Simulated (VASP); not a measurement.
# Mg (P-3m1) in VASP: notebook, part 2 of 2

VASP 6.6.1.

### Step 3. Relaxation of cell and atoms, PBE (atoms taken out)

File INCAR:

```
ALGO = Fast
EDIFF = 1E-6
EDIFFG = -0.025
ENCUT = 600
GGA = PE
IBRION = 2
ISIF = 3
ISMEAR = 0
LASPH = T
LCHARG = F
LREAL = F
LWAVE = F
NELM = 100
NSW = 90
PREC = Accurate
SIGMA = 0.1
```

File KPOINTS:

```
k-points
0
Gamma
  12 12 4
```

File POSCAR:

```
Mg
1.0
    3.1499386677      0.0000000000      0.0000000000
   -1.5749693339      2.7279269066      0.0000000000
    0.0000000000      0.0000000000     15.1480277859
Mg
4
Direct
    0.3333333333      0.6666666667      0.9159192654
    0.6666666667      0.3333333333      0.7401580132
    0.3333333333      0.6666666667      0.2598419868
    0.6666666667      0.3333333333      0.0840807346
```

Potentials or basis: VASP PAW PBE potentials, release 64 (Mg).

Started as:

```console
$ cat potpaw_PBE.64/Mg/POTCAR > POTCAR
$ mpirun -np 1 vasp_std > vasp.out
```

OUTCAR:

```text
EDIFF = 1E-6
   EDIFFG = -0.025
   ENCUT = 600
   GGA = PE
   IBRION = 2
   ISIF = 3
   ISMEAR = 0
   LASPH = T
   LREAL = F
   NELM = 100
   NSW = 90
   PREC = Accurate

 ion  position               nearest neighbor table
   1  0.333  0.667  0.916-   4 3.13   4 3.13   4 3.13   2 3.22   2 3.22   2 3.22
   2  0.667  0.333  0.740-   1 3.22   1 3.22   1 3.22
   3  0.333  0.667  0.260-   4 3.22   4 3.22   4 3.22
   4  0.667  0.333  0.084-   1 3.13   1 3.13   1 3.13   3 3.22   3 3.22   3 3.22

  LATTYP: Found a hexagonal cell.
 ALAT       =     3.1499386677
 C/A-ratio  =     4.8089913436

  Lattice vectors:

 A1 = (   3.1499386677,   0.0000000000,   0.0000000000)
 A2 = (  -1.5749693339,   2.7279269066,   0.0000000000)
 A3 = (   0.0000000000,   0.0000000000,  15.1480277859)

Analysis of symmetry for initial positions (statically):
=====================================================================
 Subroutine PRICEL returns:
 Original cell was already a primitive cell.

 Routine SETGRP: Setting up the symmetry group for a
 hexagonal supercell.

 Subroutine GETGRP returns: Found 12 space group operations
 (whereof 12 operations were pure point group operations)
 out of a pool of 24 trial point group operations.

The static configuration has the point symmetry D_3d.

Analysis of symmetry for dynamics (positions and initial velocities):
=====================================================================
 Subroutine PRICEL returns:
 Original cell was already a primitive cell.

 Routine SETGRP: Setting up the symmetry group for a
 hexagonal supercell.

 Subroutine GETGRP returns: Found 12 space group operations
 (whereof 12 operations were pure point group operations)
 out of a pool of 24 trial point group operations.

The dynamic configuration has the point symmetry D_3d.

 Subroutine INISYM returns: Found 12 space group operations
 (whereof 12 operations are pure point group operations),
 and found     1 'primitive' translations

----------------------------------------------------------------------------------------

                                     Primitive cell

  volume of cell :     130.1640

  direct lattice vectors                    reciprocal lattice vectors
     3.149938668  0.000000000  0.000000000     0.317466499  0.183289368  0.000000000
    -1.574969334  2.727926907  0.000000000     0.000000000  0.366578737  0.000000000
     0.000000000  0.000000000 15.148027786     0.000000000  0.000000000  0.066015194

  length of vectors
     3.149938668  3.149938668 15.148027786     0.366578737  0.366578737  0.066015194

  position of ions in fractional coordinates (direct lattice)
     0.333333333  0.666666667  0.915919265
     0.666666667  0.333333333  0.740158013
     0.333333333  0.666666667  0.259841987
     0.666666667  0.333333333  0.084080735

  ion indices of the primitive-cell ions
   primitive index   ion index
                 1           1
                 2           2
                 3           3
                 4           4

----------------------------------------------------------------------------------------

 KPOINTS: k-points

Automatic generation of k-mesh.
 Grid dimensions read from file:
 generate k-points for:   12   12    4

[... 52 lines left out ...]
   NGXF,Y,Z  is equivalent  to a cutoff of  29.56, 29.56, 27.66 a.u.
 SYSTEM =  unknown system
   PREC   = accura    normal or accurate (medium, high low for compatibility)
   ISTART =      0    job   : 0-new  1-cont  2-samecut
   ICHARG =      2    charge: 1-file 2-atom 10-const
   ISPIN  =      1    spin polarized calculation?
   LNONCOLLINEAR =      F non collinear calculations
   LSORBIT =      F    spin-orbit coupling
   LASPH  =      T    aspherical Exc in radial PAW
   ENCUT  =  600.0 eV  44.10 Ry    6.64 a.u.   6.29  6.29 30.25*2*pi/ulx,y,z
   NELM   =    100;   NELMIN=  2; NELMDL= -5     # of ELM steps
   EDIFF  = 0.1E-05   stopping-criterion for ELM
   LREAL  =      F    real-space projection
   EDIFFG = -.3E-01   stopping-criterion for IOM
   NSW    =     90    number of steps for IOM
   IBRION =      2    ionic relax: 0-MD 1-quasi-New 2-CG
   NFREE  =      1    steps in history (QN), initial steepest desc. (CG)
   ISIF   =      3    stress and relaxation
   ISYM   =      2    0-nonsym 1-usesym 2-fastsym
   POTIM  = 0.5000    time-step for ionic-motion
   TEBEG  =    0.0;   TEEND  =   0.0 temperature during run
   PSTRESS=    0.0 pullay stress
   NELECT =       8.0000    total number of electrons
   NUPDOWN=      -1.0000    fix difference up-down
   EMIN   =  10.00;   EMAX   =-10.00  energy-range for DOS
   EFERMI =   0.00;   METHOD = LEGACY
   ISMEAR =     0;   SIGMA  =   0.10  broadening in eV -4-tet -1-fermi 0-gaus
   EFERMI_NEDOS =   21; number of points for ismear=-14 and -15
   IALGO  =     68    algorithm
   IMIX   =      4    mixing-type and parameters
     AMIX     =   0.40;   BMIX     =  1.00
     AMIX_MAG =   1.60;   BMIX_MAG =  1.00
  volume/ion in A,a.u.               =      32.54       219.60
  Fermi-wavevector in a.u.,A,eV,Ry     =   0.646062  1.220881  5.679027  0.417397
  Thomas-Fermi vector in A             =   1.713922
   LORBIT       =      0    0 simple, 1 ext, 2 COOP (PROOUT), +10 PAW based schemes
   GGA     = PE    functional components
   LHFCALC =     F    Hartree Fock is set to
   AEXX    =    0.0000 exact exchange contribution
   IVDW    =     0    specifies the selected vdW correction
   LEPSILON=     F    determine dielectric tensor
   LRPA    =     F    only Hartree local field effects (RPA)
 conjugate gradient relaxation of ions
 non-spin polarized calculation
 RMM-DIIS sequential band-by-band and
 Gauss-broadening in eV      SIGMA  =   0.10
  energy-cutoff  :      600.00
  volume of cell :      130.16
 maximum number of plane-waves:      4393
 NGX is ok and might be reduce to    28
   NGX = 13   NGY = 13   NGZ = 61

--------------------------------------- Ionic step        1  -------------------------------------------

 number of electron       8.0000000 magnetization

 Free energy of the ion-electron system (eV)
  ---------------------------------------------------
  ext. energy  EPLUGINS =         0.00000000
  ---------------------------------------------------
  free energy    TOTEN  =        -5.42984518 eV

  energy without entropy =       -5.42418065  energy(sigma->0) =       -5.42701291

------------------------ aborting loop because EDIFF is reached ----------------------------------------

  FORCE on cell =-STRESS in cart. coord.  units (eV):
  Direction    XX          YY          ZZ          XY          YZ          ZX
  --------------------------------------------------------------------------------------
  -------------------------------------------------------------------------------------
  Total       -0.4485733     -0.4485733      0.4589473      0.0000000      0.0000000      0.0000000
  in kB       -5.5214487     -5.5214487      5.6491418      0.0000000      0.0000000      0.0000000
  external PRESSURE =      -1.7979185 kB  Pullay stress =       0.0000000 kB
[... 139 lines left out ...]
--------------------------------------- Ionic step        5  -------------------------------------------

 number of electron       8.0000000 magnetization

 Free energy of the ion-electron system (eV)
  ---------------------------------------------------
  ext. energy  EPLUGINS =         0.00000000
  ---------------------------------------------------
  free energy    TOTEN  =        -5.44209839 eV

  energy without entropy =       -5.43406856  energy(sigma->0) =       -5.43808347

 E-fermi :   0.8343     XC(G=0):  -6.7627

 val. band max:        0.8169274693   @ k =  -0.2500  -0.4167   0.2500
 cond. band min:       0.9410571749   @ k =   0.3333   0.2500   0.0000
 fundamental gap:      0.1241297056
 Fermi energy:         0.8342905371

 k-point     1 :       0.0000    0.0000    0.0000
  band No.  band energies     occupation
      1      -5.9136      2.00000
      2      -5.1457      2.00000
      3      -3.9650      2.00000
      4      -2.2624      2.00000
      5      -0.4994      2.00000
      6       1.8162      0.00000
      7       3.1222      0.00000
      8       6.2401      0.00000
[... 243 lines left out ...]
 k-point    24 :       0.0000    0.1667    0.2500
  band No.  band energies     occupation
      1      -5.3398      2.00000
      2      -4.5760      2.00000
      3      -3.3960      2.00000
      4      -1.7104      2.00000
      5       0.0739      2.00000
      6       2.1957      0.00000
      7       4.0016      0.00000
      8       5.7380      0.00000

 [... further k-points ...]

------------------------ aborting loop because EDIFF is reached ----------------------------------------

  FORCE on cell =-STRESS in cart. coord.  units (eV):
  Direction    XX          YY          ZZ          XY          YZ          ZX
  --------------------------------------------------------------------------------------
  -------------------------------------------------------------------------------------
  Total        0.0389680      0.0389680     -0.0745652     -0.0000000     -0.0000000     -0.0000000
  in kB        0.4797647      0.4797647     -0.9180290     -0.0000000     -0.0000000     -0.0000000
  external PRESSURE =       0.0138335 kB  Pullay stress =       0.0000000 kB
[... 19 lines left out ...]
  FREE ENERGIE OF THE ION-ELECTRON SYSTEM (eV)
  ---------------------------------------------------
  free  energy   TOTEN  =        -5.4420983852 eV

  energy  without entropy=       -5.4340685637  energy(sigma->0) =       -5.43808347

 reached required accuracy - stopping structural energy minimisation
```

OSZICAR:

```text
N       E                     dE             d eps       ncg     rms          rms(c)
DAV:   1     0.577081575442E+01    0.57708E+01   -0.25628E+03  1104   0.767E+02
DAV:   2    -0.545573388447E+01   -0.11227E+02   -0.10988E+02  1512   0.526E+01
DAV:   3    -0.559570848853E+01   -0.13997E+00   -0.13857E+00  1576   0.794E+00
[... 38 lines left out ...]
RMM:   2    -0.544213280491E+01    0.43180E-04   -0.78694E-05  1107   0.661E-02    0.143E-02
RMM:   3    -0.544210272242E+01    0.30082E-04   -0.41129E-05  1127   0.339E-02    0.411E-03
RMM:   4    -0.544209951457E+01    0.32079E-05   -0.59879E-06  1021   0.155E-02    0.287E-03
RMM:   5    -0.544209832393E+01    0.11906E-05   -0.20650E-06   881   0.106E-02    0.139E-03
RMM:   6    -0.544209838522E+01   -0.61289E-07   -0.70010E-07   760   0.799E-03
   5 F= -.54420984E+01 E0= -.54380835E+01  d E =-.212451E-02
```

Wall time 8.1 min (1 thread of Oxide Virtual Turin-like, shared host); peak memory 0.33 GiB.

Results:

| Property | Result |
| --- | --- |
| Free energy | -5.4421 eV |
| Relaxed cell | a = 3.114 Å, b = 3.114 Å, c = 15.496 Å, α = 90.00°, β = 90.00°, γ = 120.00° |
| Space group after relaxing (to 0.1 Å) | P-3m1 (No. 164) |
| Energy gained by relaxing | 3.1 meV/atom |
| Ionic steps | 5 |
| Pressure after relaxing | 0.0 GPa |
| Largest force after relaxing | 0.025 eV/Å |
| Band gap on the k mesh | zero (bands 4 and 5 overlap by 1.79 eV) |

Forces in eV/Å, atoms in the order of the input:
```
Mg   0.000  0.000 -0.025
Mg   0.000  0.000  0.015
Mg   0.000  0.000 -0.015
Mg   0.000  0.000  0.025
```

Step by step:
```csv
step,energy change (eV),largest force (eV/Å),pressure (GPa),volume (Å³)
1,0.0000,0.1162,-0.18,130.16
2,-0.0068,0.0940,0.01,129.47
3,-0.0101,0.0645,0.29,128.43
4,-0.0120,0.0374,0.10,129.56
5,-0.0123,0.0248,0.00,130.13
```

Final structure:
```
Mg
1.0
     3.11400    0.00000    0.00000
    -1.55700    2.69680    0.00000
     0.00000    0.00000   15.49610
Mg
4
Cartesian
  0.0000 1.7979 14.1692
  1.5570 0.8989 11.4646
  0.0000 1.7979 4.0315
  1.5570 0.8989 1.3269
```

Levels at points of the mesh, in eV from the Fermi level:
```tsv
k point	band 2	band 3	band 4	band 5	band 6	band 7
(0.00, 0.00, 0.00)	-5.98	-4.80	-3.10	-1.33	0.98	2.29
(0.50, 0.00, 0.00)	-1.67	-1.10	-0.97	0.20	0.41	1.75
(0.00, 0.00, 0.50)	-5.98	-4.79	-3.12	-1.26	0.69	3.20
(0.50, 0.00, 0.50)	-1.67	-1.10	-0.97	0.21	0.42	1.73
```

Caveat: the cell differs from its parent crystal (atoms taken out).

The gap in the log of VASP goes by the Fermi energy; the results here count the filled bands.